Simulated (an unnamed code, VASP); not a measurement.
**NaCl in VASP and in the unnamed code**

File INCAR:

```
SYSTEM = NaCl
  PREC = Accurate
  ENCUT = 520
  EDIFF = 1E-6
  ISMEAR = 0
  SIGMA = 0.05
  LREAL = .FALSE.
  LASPH = .TRUE.
  NELM = 100
  ALGO = Normal
  ISIF = 2
  LWAVE = .FALSE.
  LCHARG = .FALSE.
  GGA = PS
  NBANDS = 14
```

File KPOINTS:

```
regular mesh
0
G
  8 8 8
  0 0 0
```

The input POSCAR:

```
NaCl
1.0
    0.0000000000      3.0582900000      2.8317500000
    3.0582900000      0.0000000000      2.8317500000
    3.0582900000      3.0582900000      0.0000000000
Na Cl
1 1
Direct
    0.0000000000      0.0000000000      0.0000000000
    0.5000000000      0.5000000000      0.5000000000
```

Input for the unnamed code:

```yaml
crystal:
  lattice:
    - [0.0, 3.05829, 2.83175]
    - [3.05829, 0.0, 2.83175]
    - [3.05829, 3.05829, 0.0]
  atoms:
    - { symbol: Na, position: [0.0, 0.0, 0.0] }
    - { symbol: Cl, position: [0.5, 0.5, 0.5] }
basis:
  ecutwfc: 420
kpoints:
  mp_grid: { grid: [8, 8, 8] }
hamiltonian:
  xc: pbesol
scf:
  occupations: { method: gaussian, width: 0.05 }
output:
  forces: true
  stress: true
  eigenvalues: true
```

Change from the starting cell: strain +0.080 along x and y, +0.000 along z, atoms carried along.

Alike in both runs: task single point; functional PBEsol; k mesh 8 × 8 × 8; occupations gaussian, width 0.05 eV; no spin polarisation.

|  | VASP | unnamed code |
| --- | --- | --- |
| version | VASP 6.6.1 | unnamed code |
| potentials or method | VASP PAW PBE potentials, release 64 (Na_pv, Cl) | scalar-relativistic, plane waves, PAW |
| plane-wave cutoff (eV) | 520 | 420 |
| valence electrons in the cell | 14 | 16 |

The unnamed code gave:

* gap on the k mesh at the Fermi level (eV): 4.39
* least direct gap on the mesh (eV): 4.39
* pressure (GPa): -2.9
* traceless stress, the component that is largest in VASP (GPa): 0.73

Task: Estimate VASP's values.

Result: gap on the k mesh at the Fermi level (eV): 4.38; least direct gap on the mesh (eV): 4.38; pressure (GPa): -2.9; traceless stress, the component that is largest in VASP (GPa): 0.75.

VASP's potentials were made for PBE, not for PBEsol. The functional is the same, so the differences come from potentials, cutoffs and numerics. VASP's potentials hold 14 valence electrons a cell and the unnamed code's 16, so a difference there can come from the potentials and not from the codes.

Run times:

|  | VASP | unnamed code |
| --- | --- | --- |
| wall time | not given | 2.3 s |
| run on | 1 core | 1 thread |
| processor | AMD EPYC 9R45 (Zen 5) | not recorded |
| launch command | `mpirun -np 1 vasp_std > vasp.out` | `dft run input.yaml --threads 1 --pin off --max-ram 1228MiB --backend cpu --events-out ev --progress --plain --runs-dir out` |

Each run was timed once on a shared host, so it is rough. A time includes anything else that the run computed. The unnamed code was a development build.
